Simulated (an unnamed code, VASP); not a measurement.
**One calculation of Hf2B2O, two programs**

The input INCAR:

```
  PREC = Accurate
  ENCUT = 520
  EDIFF = 1E-6
  ISMEAR = 0
  SIGMA = 0.1
  LREAL = False
  LASPH = True
  NELM = 80
  ALGO = Normal
  ISIF = 2
  LWAVE = False
  LCHARG = False
  GGA = PE
  NBANDS = 24
```

Contents of KPOINTS:

```
regular mesh
0
Gamma
  4 4 6
```

The input POSCAR:

```
Hf2B2O
1.0
    2.8114407400     -3.5819129600      0.0000000000
    2.8114407400      3.5819129600      0.0000000000
   -1.8259884500      0.0000000000      2.6631383600
Hf B O
2 2 1
Direct
    0.7114458800      0.2885541200      0.5000000000
    0.2928541200      0.7071458800      0.5000000000
    0.7481104400      0.6509273400      0.2862671800
    0.3490726600      0.2518895600      0.7137328200
    0.8985169000      0.1014831000      0.0000000000
```

Input for the unnamed code:

```yaml
crystal:
  lattice:
    - [2.81144074, -3.58191296, 0.0]
    - [2.81144074, 3.58191296, 0.0]
    - [-1.82598845, 0.0, 2.66313836]
  atoms:
    - { symbol: Hf, position: [0.71144588, 0.28855412, 0.5] }
    - { symbol: Hf, position: [0.29285412, 0.70714588, 0.5] }
    - { symbol: B, position: [0.74811044, 0.65092734, 0.28626718] }
    - { symbol: B, position: [0.34907266, 0.25188956, 0.71373282] }
    - { symbol: O, position: [0.8985169, 0.1014831, 0.0] }
basis:
  ecutwfc: 420
kpoints:
  mp_grid: { grid: [4, 4, 6] }
hamiltonian:
  xc: pbe
scf:
  occupations: { method: gaussian, width: 0.1 }
  lower_state_search: "off"
output:
  forces: true
  stress: true
  eigenvalues: true
```

Alike in both runs: task single point; functional PBE; k mesh 4 × 4 × 6; occupations gaussian, width 0.1 eV; no spin polarisation.

```csv
,VASP,unnamed code
version,VASP 6.6.1,unnamed code
potentials or method,"VASP PAW PBE potentials, release 64 (Hf_pv, B, O)","scalar-relativistic, plane waves, PAW"
plane-wave cutoff (eV),520,420
valence electrons in the cell,32,64
```

```csv
,VASP,unnamed code,unnamed code less VASP
gap on the k mesh at the Fermi level (eV),none,none,-
rms of the force components (eV/Å),2.915,2.854,-0.0609
```

Atom by atom the forces differ by 0.067 eV/Å (rms over components). A gap of «none» marks a metal or a gap that the smearing closes. VASP's potentials hold 32 valence electrons a cell and the unnamed code's 64, so a difference there can come from the potentials and not from the codes.

The k mesh is coarse, so the values compare programs but aren't converged. Neither program's run includes spin-orbit coupling.

How long it took:

|  | unnamed code | VASP |
| --- | --- | --- |
| wall time | 17 s | not given |
| run on | 1 thread | 1 core |
| processor | AMD EPYC (Zen 3) | AMD EPYC 9R45 (Zen 5) |
| launch command | `dft run input.yaml --threads 1 --pin off --max-ram 2560MiB --backend cpu --events-out ev --progress --plain --runs-dir out` | `mpirun -np 1 vasp_std > vasp.out` |

Each time is that of a single run on a host shared with other jobs, which can slow it. A time includes anything else that the run computed. The unnamed code was a development build. These times show the scale of the cost.
